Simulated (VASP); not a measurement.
# W3N4 (Pm-3m) in VASP: further runs, part 2 of 2

VASP 6.6.1. The steps go on from the part before.

### Step 3. Relaxation of volume and atoms at fixed shape, LDA

This run uses another cell than the first one, of 10.01 Å³/atom, 0.977 times its volume.

Input file INCAR:

```
SYSTEM = W3N4
ALGO = Normal ; EDIFF = 1E-7
EDIFFG = -0.02 ; ENCUT = 600
IBRION = 2 ; ISIF = 8
ISMEAR = -1 ; LASPH = .True.
LCHARG = .False. ; LREAL = .False.
LWAVE = .False. ; NELM = 60
NSW = 60 ; PREC = Accurate
SIGMA = 0.02
```

Input file KPOINTS:

```
k-points
0
Gamma
  5 5 5
  0 0 0
```

Input file POSCAR:

```
W3N4
1.0
    4.1220000000      0.0000000000      0.0000000000
    0.0000000000      4.1220000000      0.0000000000
    0.0000000000      0.0000000000      4.1220000000
W N
3 4
Direct
    0.5000000000      0.5000000000      0.0000000000
    0.0000000000      0.5000000000      0.5000000000
    0.5000000000      0.0000000000      0.5000000000
    0.5000000000      0.5000000000      0.5000000000
    0.5000000000      0.0000000000      0.0000000000
    0.0000000000      0.5000000000      0.0000000000
    0.0000000000      0.0000000000      0.5000000000
```

Potentials or basis: VASP PAW LDA potentials, release 64 (W_sv, N).

On the command line:

```bash
$ cat potpaw_LDA.64/W_sv/POTCAR potpaw_LDA.64/N/POTCAR > POTCAR
$ mpirun -np 1 vasp_std > vasp.out
```

OUTCAR:

```text
SYSTEM = W3N4
   EDIFF = 1E-7
   EDIFFG = -0.02
   ENCUT = 600
   IBRION = 2
   ISIF = 8
   ISMEAR = -1
   LASPH = .True.
   LREAL = .False.
   NELM = 60
   NSW = 60
   PREC = Accurate

 ion  position               nearest neighbor table
   1  0.500  0.500  0.000-   4 2.06   5 2.06   6 2.06   4 2.06   5 2.06   6 2.06   3 2.91   3 2.91
                             3 2.91   2 2.91   3 2.91   2 2.91   2 2.91   2 2.91
   2  0.000  0.500  0.500-   4 2.06   6 2.06   7 2.06   6 2.06   7 2.06   4 2.06   3 2.91   3 2.91
                             1 2.91   1 2.91   3 2.91   1 2.91   1 2.91   3 2.91
   3  0.500  0.000  0.500-   4 2.06   5 2.06   7 2.06   5 2.06   4 2.06   7 2.06   2 2.91   1 2.91
                             2 2.91   1 2.91   1 2.91   2 2.91   1 2.91   2 2.91
   4  0.500  0.500  0.500-   1 2.06   2 2.06   3 2.06   1 2.06   3 2.06   2 2.06
   5  0.500  0.000  0.000-   1 2.06   3 2.06   3 2.06   1 2.06
   6  0.000  0.500  0.000-   1 2.06   2 2.06   2 2.06   1 2.06
   7  0.000  0.000  0.500-   2 2.06   3 2.06   2 2.06   3 2.06

  LATTYP: Found a simple cubic cell.
 ALAT       =     4.1220000000

  Lattice vectors:

 A1 = (   4.1220000000,   0.0000000000,   0.0000000000)
 A2 = (   0.0000000000,   4.1220000000,   0.0000000000)
 A3 = (   0.0000000000,   0.0000000000,   4.1220000000)

Analysis of symmetry for initial positions (statically):
=====================================================================
 Subroutine PRICEL returns:
 Original cell was already a primitive cell.
[... 173 lines left out ...]
  -------------------------------------------------------------------------------------
  Total        5.6264306      5.6264306      5.6264306      0.0000000      0.0000000     -0.0000000
  in kB      128.7121622    128.7121622    128.7121622      0.0000000      0.0000000     -0.0000000
  external PRESSURE =     128.7121622 kB  Pullay stress =       0.0000000 kB
[... 28 lines left out ...]
--------------------------------------- Ionic step        2  -------------------------------------------

 number of electron      61.9999990 magnetization

 E-fermi :   9.5741     XC(G=0): -13.0479

 val. band max:        9.4765793296   @ k =   0.2000   0.0000   0.0000
 cond. band min:       9.6052454580   @ k =   0.4000   0.0000   0.0000
 fundamental gap:      0.1286661284
 Fermi energy:         9.5741148717

 k-point     1 :       0.0000    0.0000    0.0000
  band No.  band energies     occupation
      1     -65.6552      2.00000
      2     -65.6027      2.00000
      3     -65.6027      2.00000
      4     -30.3961      2.00000
      5     -30.3961      2.00000
      6     -30.3961      2.00000
[... 470 lines left out ...]
--------------------------------------- Ionic step        4  -------------------------------------------

 number of electron      62.0000004 magnetization

 Free energy of the ion-electron system (eV)
  ---------------------------------------------------
  ext. energy  EPLUGINS =         0.00000000
  ---------------------------------------------------
  free energy    TOTEN  =       -80.84968320 eV

  energy without entropy =      -80.84874755  energy(sigma->0) =      -80.84921537

 E-fermi :  10.8734     XC(G=0): -13.5024

 val. band max:       10.7643183970   @ k =   0.2000   0.0000   0.0000
 cond. band min:      10.9049844861   @ k =   0.4000   0.0000   0.0000
 fundamental gap:      0.1406660891
 Fermi energy:        10.8733641987

 k-point     1 :       0.0000    0.0000    0.0000
  band No.  band energies     occupation
      1     -64.3716      2.00000
      2     -64.2926      2.00000
      3     -64.2926      2.00000
      4     -29.2830      2.00000
      5     -29.2830      2.00000
      6     -29.2830      2.00000
[... 423 lines left out ...]
  FREE ENERGIE OF THE ION-ELECTRON SYSTEM (eV)
  ---------------------------------------------------
  free  energy   TOTEN  =       -80.8496831969 eV

  energy  without entropy=      -80.8487475462  energy(sigma->0) =      -80.84921537

 reached required accuracy - stopping structural energy minimisation
```

OSZICAR:

```text
N       E                     dE             d eps       ncg     rms          rms(c)
DAV:   1     0.796706462696E+03    0.79671E+03   -0.39289E+04   748   0.212E+03
DAV:   2    -0.283094472640E+02   -0.82502E+03   -0.80234E+03   789   0.615E+02
DAV:   3    -0.915644023403E+02   -0.63255E+02   -0.61536E+02   874   0.155E+02
[... 43 lines left out ...]
DAV:   3    -0.808496937298E+02    0.80018E-04   -0.27356E-04   785   0.875E-02    0.192E-02
DAV:   4    -0.808496836279E+02    0.10102E-04   -0.28680E-05   803   0.394E-02    0.214E-02
DAV:   5    -0.808496833727E+02    0.25520E-06   -0.32863E-06   808   0.127E-02    0.857E-03
DAV:   6    -0.808496832039E+02    0.16883E-06   -0.95747E-07   781   0.588E-03    0.856E-04
DAV:   7    -0.808496831969E+02    0.69722E-08   -0.49464E-08   400   0.148E-03
   4 F= -.80849683E+02 E0= -.80849215E+02  d E =-.852796E-01
```

It took 39 s on 1 thread of Intel Xeon 6975P-C (Granite Rapids), shared host; peak memory 0.19 GiB.

Results:

* Free energy: -80.8497 eV
* Relaxed volume: 10.32 Å³/atom
* Relaxed cell: a = 4.164 Å, b = 4.164 Å, c = 4.164 Å, α = 90.00°, β = 90.00°, γ = 90.00°
* Space group after relaxing (to 0.05 Å): Pm-3m (No. 221)
* Energy gained by relaxing: 12.2 meV/atom
* Ionic steps: 4
* Pressure after relaxing: 0.0 GPa
* Band gap on the k mesh: zero (band 31 reaches 11.62 eV, above the bottom of band 32 at 9.75 eV)

Step by step:
```csv
step,energy change (eV),largest force (eV/Å),pressure (GPa),volume (Å³)
1,0.0000,0.0000,12.87,70.04
2,0.4891,0.0000,-27.13,78.50
3,-0.0852,0.0000,-0.40,72.29
4,-0.0853,0.0000,-0.02,72.22
```

Final structure:
```xyz
7
Lattice="4.1644 0.0000 0.0000 0.0000 4.1644 0.0000 0.0000 0.0000 4.1644" Properties=species:S:1:pos:R:3 pbc="T T T"
W     2.0822    2.0822    0.0000
W     0.0000    2.0822    2.0822
W     2.0822    0.0000    2.0822
N     2.0822    2.0822    2.0822
N     2.0822    0.0000    0.0000
N     0.0000    2.0822    0.0000
N     0.0000    0.0000    2.0822
```

Levels at points of the mesh, in eV from the Fermi level:
```tsv
k point	band 29	band 30	band 31	band 32	band 33	band 34
(0.00, 0.00, 0.00)	-2.04	-2.04	-2.04	-0.83	-0.83	-0.83
```

Caveat: spin-orbit coupling is left out, which moves the levels of the heavy elements.
